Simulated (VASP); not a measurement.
The system is PbO.

```
Pb O
1.0
     0.00000    2.93200    2.53137
     2.93200    0.00000    2.53137
     2.93200    2.93200    0.00000
Pb O
1 1
Direct
  0.00000 0.00000 0.00000
  0.25000 0.25000 0.25000
```

This cell differs from its parent crystal: epitaxial xy strain +4.8%.

Base run:

| Item | Value |
| --- | --- |
| Program | VASP 6.6.1 |
| Functional | r2SCAN |
| Potentials or basis | VASP PAW PBE potentials, release 64 (Pb_d, O) |
| Cutoff | 660 eV |
| k mesh | 8 × 8 × 8 |
| Occupations | gaussian, width 0.01 eV |
| Spin | no spin polarisation |

Its results: band gap on the k mesh 0.55 eV (least direct gap 0.65 eV); pressure -0.1 GPa.

Q: The run is repeated on the same cell with these changes: functional from r2SCAN to PBE; cutoff from 660 eV to 600 eV; occupations from gaussian, width 0.01 eV to fermi-dirac, width 0.02 eV. What comes out?

A: Band gap on the k mesh 0.37 eV (least direct gap 0.47 eV); pressure 2.0 GPa.

Caveats: the structure was generated, so it needn't be the stable form of PbO; spin-orbit coupling is left out, which moves the levels of the heavy elements; the PAW data sets were made with another functional, which shifts forces and pressure a little (at least some runs).

A k mesh can miss the band edges.

Wall times with 2 atoms in the input: PBE single point, 73 s on one MPI rank of Intel Xeon (Emerald Rapids); r2SCAN single point, 1.8 min on one MPI rank of Intel Xeon 8481C. Launch command: `mpirun -np 1 vasp_std > vasp.out`. Each time covers all that its run computed. The hosts were shared with other jobs, which can slow a run.
